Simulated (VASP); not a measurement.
Here is a VASP 6.6.1 calculation.

Contents of INCAR:

```
SYSTEM = C
PREC = Accurate
ENCUT = 600
EDIFF = 1E-6
ISMEAR = 1
SIGMA = 0.4
LREAL = .FALSE.
LASPH = .TRUE.
NELM = 120
ALGO = Normal
ISIF = 2
LWAVE = .FALSE.
LCHARG = .FALSE.
GGA = CA
NBANDS = 11
GGA_COMPAT = .FALSE.
```

The input KPOINTS:

```
Automatic mesh
0
G
  12 12 12
  0 0 0
```

Contents of POSCAR:

```
C
1.0
    0.0000000000      1.8391312500      1.8391312500
    1.7834000000      0.0557312500      1.7834000000
    1.7834000000      1.7834000000      0.0557312500
C
2
Direct
    0.5000000000      0.5000000000      0.5000000000
    0.7500000000      0.7500000000      0.7500000000
```

Potentials or basis: VASP PAW LDA potentials, release 64 (C).

Launch:

```bash
$ cat potpaw_LDA.64/C/POTCAR > POTCAR
$ mpirun -np 1 vasp_std > vasp.out
```

(1) What does it give for the largest force?

(2) Estimate the pressure.

Results:

(1) 0.182 eV/Å.

(2) -10.3 GPa.

Caveat: the cell differs from its parent crystal (strain +0.0625 x Voigt [0, 0, 0, 1, 0, 0]); the cell stands under tension.

Timing: the LDA single point behind this (2 atoms in its input) took 21 s of wall time on one MPI rank of Intel Xeon 8481C. The host was shared with other jobs, which can slow a run.
